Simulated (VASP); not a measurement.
Crystal: MnO.

```
Mn O
1.0
     2.97129   -1.71698    0.00000
     2.97129    1.71698    0.00000
    -1.98463    0.00000    2.81031
Mn O
1 1
Direct
  0.50020 0.50020 0.50067
  0.74980 0.74980 0.24934
```

- Program: VASP 6.6.1
- Task: relaxation of cell and atoms
- Functional: PBE-based screened hybrid with 25 % exact exchange
- Potentials or basis: VASP PAW PBE potentials, release 64 (Mn_pv, O)
- Cutoff: 600 eV
- k mesh: 5 × 5 × 5
- Occupations: fermi-dirac, width 0.05 eV
- Spin: collinear spin, ferromagnetic start
- Starting moments: [4.0, 0.0] μB

At the start: pressure -4.6 GPa; volume 14.34 Å³/atom.

Question: Where does the relaxation end?

Answer: Over 3 steps the energy falls by 8.7 meV/atom and the volume is 13.76 Å³/atom (-4.1 %); space group F-43m (No. 216, to 0.1 Å) before and after; moment 5.00 μB per cell.

The path:
| step | energy change (eV) | largest force (eV/Å) | pressure (GPa) | volume (Å³) |
| --- | --- | --- | --- | --- |
| 1 | 0.0000 | 0.0019 | -4.63 | 28.67 |
| 2 | -0.0136 | 0.0052 | 2.44 | 26.99 |
| 3 | -0.0175 | 0.0031 | -0.02 | 27.51 |

Final structure:
```cif
data_structure
_symmetry_space_group_name_H-M 'P 1'
_symmetry_Int_Tables_number 1
_cell_length_a 3.3855
_cell_length_b 3.3855
_cell_length_c 3.3921
_cell_angle_alpha 119.976
_cell_angle_beta 119.976
_cell_angle_gamma 60.042
_cell_volume 27.51
loop_
_atom_site_label
_atom_site_type_symbol
_atom_site_fract_x
_atom_site_fract_y
_atom_site_fract_z
_atom_site_occupancy
Mn1 Mn 0.50020 0.50020 0.50065 1
O1 O 0.74980 0.74980 0.24935 1
```

Caveat: the k points lie up to 0.45 Å⁻¹ apart in the final cell; the PAW data sets were made with another functional, which shifts forces and pressure a little; a cell with one magnetic atom can't hold antiferromagnetic order, which such compounds often take.

Cost: the VASP run behind this (2 atoms in its input) took 2.4 h of wall time on 4 MPI ranks of AMD EPYC 7R13 (Zen 3). The command was `mpirun -np 4 vasp_std > vasp.out`. The host was shared with other jobs, which can slow a run.
